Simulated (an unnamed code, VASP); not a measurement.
Sn: VASP beside the unnamed code

POSCAR

```
Sn
1.0
    0.0000000000      3.2456000000      3.1157760000
    3.2456000000      0.0000000000      3.1157760000
    3.2456000000      3.2456000000      0.0000000000
Sn
2
Direct
    0.5000000000      0.5000000000      0.5000000000
    0.7500000000      0.7500000000      0.7500000000
```

INCAR.step1

```
SYSTEM = Sn
PREC = Accurate ; ENCUT = 550
ISMEAR = 0 ; SIGMA = 0.15
LREAL = .False. ; LASPH = .True.
NELM = 120 ; NBANDS = 21
GGA = PE ; ALGO = Normal
EDIFF = 1E-5 ; LWAVE = .True.
LCHARG = .False. ; GGA_COMPAT = .False.
```

INCAR.step2

```
SYSTEM = Sn
PREC = Accurate ; ENCUT = 550
EDIFF = 1E-6 ; ISMEAR = 0
SIGMA = 0.15 ; LREAL = .False.
LASPH = .True. ; NELM = 120
ALGO = Normal ; ISIF = 2
LWAVE = .False. ; LCHARG = .False.
METAGGA = R2SCAN ; LMIXTAU = .True.
NBANDS = 21 ; ISTART = 1
GGA_COMPAT = .False.
```

File KPOINTS:

```
regular mesh
0
Gamma
  12 12 12
  0 0 0
```

Input for the unnamed code:

```yaml
crystal:
  lattice:
    - [0.0, 3.2456, 3.115776]
    - [3.2456, 0.0, 3.115776]
    - [3.2456, 3.2456, 0.0]
  atoms:
    - { symbol: Sn, position: [0.5, 0.5, 0.5] }
    - { symbol: Sn, position: [0.75, 0.75, 0.75] }
basis:
  ecutwfc: 500
kpoints:
  mp_grid: { grid: [12, 12, 12] }
hamiltonian:
  xc: r2scan
scf:
  occupations: { method: gaussian, width: 0.15 }
output:
  forces: true
  stress: true
  eigenvalues: true
```

Change from the starting cell: strain +0.000 along x and y, -0.040 along z, atoms carried along.

Alike in both runs: task single point; functional r2SCAN; k mesh 12 × 12 × 12; occupations gaussian, width 0.15 eV; no spin polarisation.

|  | VASP | unnamed code |
| --- | --- | --- |
| version | VASP 6.6.1 | unnamed code |
| potentials or method | VASP PAW PBE potentials, release 64 (Sn_d) | scalar-relativistic, plane waves, PAW |
| plane-wave cutoff (eV) | 550 | 500 |
| valence electrons in the cell | 28 | 28 |

The unnamed code gave:

```
gap on the k mesh at the Fermi level (eV)                     : 0.25
least direct gap on the mesh (eV)                             : 0.27
pressure (GPa)                                                : 3.9
traceless stress, the component that is largest in VASP (GPa) : 0.90
```

**Question.** What did VASP give for the same quantities?

**Answer.** gap on the k mesh at the Fermi level (eV): 0.25; least direct gap on the mesh (eV): 0.26; pressure (GPa): 3.8; traceless stress, the component that is largest in VASP (GPa): 0.90.

VASP's potentials were made for PBE, not for r2SCAN. The functional is the same, so the differences come from potentials, cutoffs and numerics.

Cost of the runs:

|  | VASP | unnamed code |
| --- | --- | --- |
| wall time | not given | 45 s |
| run on | 1 core | 1 thread |
| processor | virtual AMD Turin | Intel Xeon at 2.5 GHz (Skylake/Cascade Lake) |
| launch command | `mpirun -np 1 vasp_std > vasp.out` | `dft run input.yaml --threads 1 --pin off --max-ram 2560MiB --backend cpu --events-out ev --progress --plain --runs-dir out` |

Each time is that of a single run on a host shared with other jobs, which can slow it. A run may also have computed things that aren't shown. The unnamed code was a development build.
